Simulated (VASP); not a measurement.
Set up this calculation in VASP 6.6.1, as the native input.

- Task: single point
- Functional: r2SCAN
- Potentials or basis: VASP PAW PBE potentials, release 64 (Si, S)
- Cutoff: 440 eV
- k mesh: 12 × 12 × 1
- Occupations: fermi-dirac, width 0.02 eV
- Spin: no spin polarisation
- Dipole correction: yes
- Further INCAR settings: ALGO = Normal; EDIFF = 1e-06; NBANDS = 15

System: SiS2, a slab with vacuum.

```
CELL_PARAMETERS angstrom
3.23035 -0.03230 0.00000
-1.64315 2.81372 0.00000
0.00000 0.00000 29.36938
ATOMIC_POSITIONS crystal
Si 0.33159 0.66689 0.30644
S 0.66754 0.33322 0.35573
S 0.66754 0.33322 0.25715
```

This cell differs from its parent crystal: shear xy strain -2.0%.

These files were run (other wordings do the same):

POSCAR

```
SiS2
1.0
    3.2303518543     -0.0323035185      0.0000000000
   -1.6431515948      2.8137185282      0.0000000000
    0.0000000000      0.0000000000     29.3693756800
Si S
1 2
Direct
    0.3315946383      0.6668864235      0.3064416519
    0.6675360142      0.3332234549      0.3557292022
    0.6675360142      0.3332234549      0.2571541016
```

INCAR.step1

```
ALGO = Normal ; DIPOL = 0.5 0.5 0.306
EDIFF = 1E-5 ; ENCUT = 440
GGA = PE ; GGA_COMPAT = False
IDIPOL = 3 ; ISMEAR = -1
LASPH = True ; LCHARG = False
LDIPOL = True ; LREAL = False
LWAVE = True ; NBANDS = 15
NELM = 120 ; NELMDL = -8
PREC = Accurate ; SIGMA = 0.02
```

INCAR.step2

```
ALGO = Normal ; DIPOL = 0.5 0.5 0.306
EDIFF = 1E-6 ; ENCUT = 440
GGA_COMPAT = False ; IDIPOL = 3
ISIF = 2 ; ISMEAR = -1
ISTART = 1 ; LASPH = True
LCHARG = False ; LDIPOL = True
LMIXTAU = True ; LREAL = False
LWAVE = False ; METAGGA = R2SCAN
NBANDS = 15 ; NELM = 120
PREC = Accurate ; SIGMA = 0.02
```

KPOINTS

```
k-points
0
Gamma
  12 12 1
```

Potentials or basis: VASP PAW PBE potentials, release 64 (Si, S).

The run is started by

```sh
$ cat potpaw_PBE.64/Si/POTCAR potpaw_PBE.64/S/POTCAR > POTCAR
$ cp INCAR.step1 INCAR
$ mpirun -np 1 vasp_std > vasp.out
$ cp INCAR.step2 INCAR
$ mpirun -np 1 vasp_std > vasp.out
```

Results of the run:

```yaml
Largest_force: 0.034 eV/Å
Band_gap_on_the_k_mesh: 0.32 eV (least direct gap 1.28 eV)
```

Caveat: the cell differs from its parent crystal (shear xy strain -2.0%); semilocal functionals underestimate gaps, and a narrow one can read as zero; the PAW data sets were made with another functional, which shifts forces and pressure a little.

Wall time 39 min on 1 thread of Oxide Virtual Turin-like Processor, with other jobs on the host, peak memory 0.48 GiB.
